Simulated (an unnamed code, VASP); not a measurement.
# CdS in VASP and in the unnamed code

POSCAR

```
CdS
1.0
    0.0000000000      2.8273945987      2.6531737377
    2.8273945987      0.0000000000      2.6531737377
    2.8273945987      2.8273945987      0.0000000000
Cd S
1 1
Direct
    0.0000000000      0.0000000000      0.0000000000
    0.5000000000      0.5000000000      0.5000000000
```

Contents of INCAR.step1:

```
SYSTEM = CdS
PREC     = Accurate       ! precision mode
ENCUT    = 520            ! plane-wave cutoff, eV
EDIFF    = 1E-5           ! SCF threshold, eV
ISMEAR   = -1             ! smearing method
SIGMA    = 0.02           ! smearing width, eV
LREAL    = .FALSE.        ! projectors in reciprocal space
LASPH    = .TRUE.         ! aspherical terms in the spheres
NELM     = 60             ! most SCF steps
ALGO     = Normal         ! electronic algorithm
ISIF     = 2              ! what is computed and relaxed
LWAVE    = .TRUE.         ! write WAVECAR
LCHARG   = .FALSE.        ! write CHGCAR
NBANDS   = 16             ! bands
GGA      = PE             ! functional
```

The input INCAR.step2:

```
SYSTEM = CdS
PREC     = Accurate       ! precision mode
ENCUT    = 520            ! plane-wave cutoff, eV
EDIFF    = 1E-7           ! SCF threshold, eV
ISMEAR   = -1             ! smearing method
SIGMA    = 0.02           ! smearing width, eV
LREAL    = .FALSE.        ! projectors in reciprocal space
LASPH    = .TRUE.         ! aspherical terms in the spheres
NELM     = 60             ! most SCF steps
ALGO     = Normal         ! electronic algorithm
ISIF     = 2              ! what is computed and relaxed
LWAVE    = .FALSE.        ! write WAVECAR
LCHARG   = .FALSE.        ! write CHGCAR
GGA      = PE             ! functional
LHFCALC  = .TRUE.         ! exact exchange
HFSCREEN = 0.2079         ! screening, 1/A
PRECFOCK = Normal       
NBANDS   = 16             ! bands
ISTART   = 1
```

File KPOINTS:

```
Automatic mesh
0
G
  6 6 6
  0 0 0
```

Input for the unnamed code:

```yaml
crystal:
  lattice:
    - [0.0, 2.8273945987, 2.6531737377]
    - [2.8273945987, 0.0, 2.6531737377]
    - [2.8273945987, 2.8273945987, 0.0]
  atoms:
    - { symbol: Cd, position: [0.0, 0.0, 0.0] }
    - { symbol: S, position: [0.5, 0.5, 0.5] }
kpoints:
  mp_grid: { grid: [6, 6, 6] }
  band_path:
    path:
      - [0.0, 0.0, 0.0]
      - [0.5, 0.0, 0.5]
      - [0.625, 0.25, 0.625]
      - [0.375, 0.375, 0.75]
      - [0.5, 0.5, 0.5]
      - [0.5, 0.25, 0.75]
    npoints: 1
hamiltonian:
  xc: hse06
scf:
  occupations: { method: fermi_dirac, width: 0.02 }
  n_extra_bands: 4
output:
  forces: true
  stress: true
  eigenvalues: true
```

Change from the starting cell: epitaxial_xy strain +3.7%.

Alike in both runs: task single point; functional HSE06; k mesh 6 × 6 × 6; occupations fermi-dirac, width 0.02 eV; no spin polarisation.

```csv
,VASP,unnamed code
version,VASP 6.6.1,unnamed code
potentials or method,"VASP PAW PBE potentials, release 64 (Cd, S)","plane waves, PAW"
plane-wave cutoff (eV),520,420
valence electrons in the cell,18,26
```

|  | VASP | unnamed code | unnamed code less VASP |
| --- | --- | --- | --- |
| gap on the k mesh at the Fermi level (eV) | 0.92 | 0.94 | +0.017 |
| pressure (GPa) | -2.4 | -2.7 | -0.35 |
| traceless stress, the component that is largest in VASP (GPa) | 2.68 | 2.54 | -0.138 |

The functional is the same, so the differences come from potentials, cutoffs and numerics. VASP's potentials hold 18 valence electrons a cell and the unnamed code's 26, so a difference there can come from the potentials and not from the codes. The unnamed code's warnings: stress exchange threshold loose, stress scf threshold loose.
